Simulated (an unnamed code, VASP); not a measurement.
Two plane-wave programs on K

Contents of POSCAR:

```
K
1.0
    4.8890831460      0.0000000000      0.0000000000
   -2.4445415730      4.2340702056      0.0000000000
    0.0000000000      0.0000000000      7.9841788144
K
2
Direct
    0.3333333333      0.6666666667      0.2500000000
    0.6666666667      0.3333333333      0.7500000000
```

The input INCAR.step1:

```
PREC = Accurate
ENCUT = 520
ISMEAR = -1
SIGMA = 0.1
LREAL = False
LASPH = True
NELM = 100
NBANDS = 16
GGA = PE
ALGO = Normal
EDIFF = 1E-4
LWAVE = True
LCHARG = False
```

INCAR.step2

```
PREC = Accurate
ENCUT = 520
EDIFF = 1E-6
ISMEAR = -1
SIGMA = 0.1
LREAL = False
LASPH = True
NELM = 100
ALGO = Normal
ISIF = 2
LWAVE = False
LCHARG = False
METAGGA = R2SCAN
LMIXTAU = True
NBANDS = 16
ISTART = 1
```

The input KPOINTS:

```
regular mesh
0
Gamma
  9 9 5
```

Input for the unnamed code:

```yaml
crystal:
  lattice:
    - [4.889083146, 0.0, 0.0]
    - [-2.444541573, 4.2340702056, 0.0]
    - [0.0, 0.0, 7.9841788144]
  atoms:
    - { symbol: K, position: [0.3333333333, 0.6666666667, 0.25] }
    - { symbol: K, position: [0.6666666667, 0.3333333333, 0.75] }
hamiltonian:
  xc: r2scan
  pseudopotentials:
    kind: paw
    paw:
      K: "pseudopotentials/K.paw"
basis:
  ecutwfc: 500
  fft_grid_basis: typed
kpoints:
  mp_grid: { grid: [9, 9, 5], shift: [0, 0, 0] }
magnetization:
  spin_polarized: false
scf:
  occupations: { method: fermi_dirac, width: 0.1 }
  lower_state_search: "off"
output:
  stress: true
```

Alike in both runs: task single point; functional r2SCAN; k mesh 9 × 9 × 5; occupations fermi-dirac, width 0.1 eV; no spin polarisation.

```csv
,VASP,unnamed code
version,VASP 6.6.1,unnamed code
potentials or method,"VASP PAW PBE potentials, release 64 (K_sv)","plane waves (500 eV) with PAW, scalar-relativistic"
plane-wave cutoff (eV),520,500
valence electrons in the cell,18,18
```

```tsv
	VASP	unnamed code	unnamed code less VASP
pressure (GPa)	-0.2	-0.2	+0.02
```

VASP's potentials were made for PBE, not for r2SCAN.

Cost of the runs:

|  | unnamed code | VASP |
| --- | --- | --- |
| wall time | 14 s | not given |
| run on | 1 thread | 1 core |
| processor | Intel Xeon Platinum 8259CL (Skylake/Cascade Lake) | virtual AMD Turin |
| launch command | `dft run input.yaml --threads 1 --pin off --max-ram 3584MiB --backend cpu --events-out ev --progress --plain --runs-dir out` | `mpirun -np 1 vasp_std > vasp.out` |

Each time is that of a single run on a shared host, so it is rough. A time includes anything else that the run computed. The unnamed code was a development build. These times show the scale of the cost.
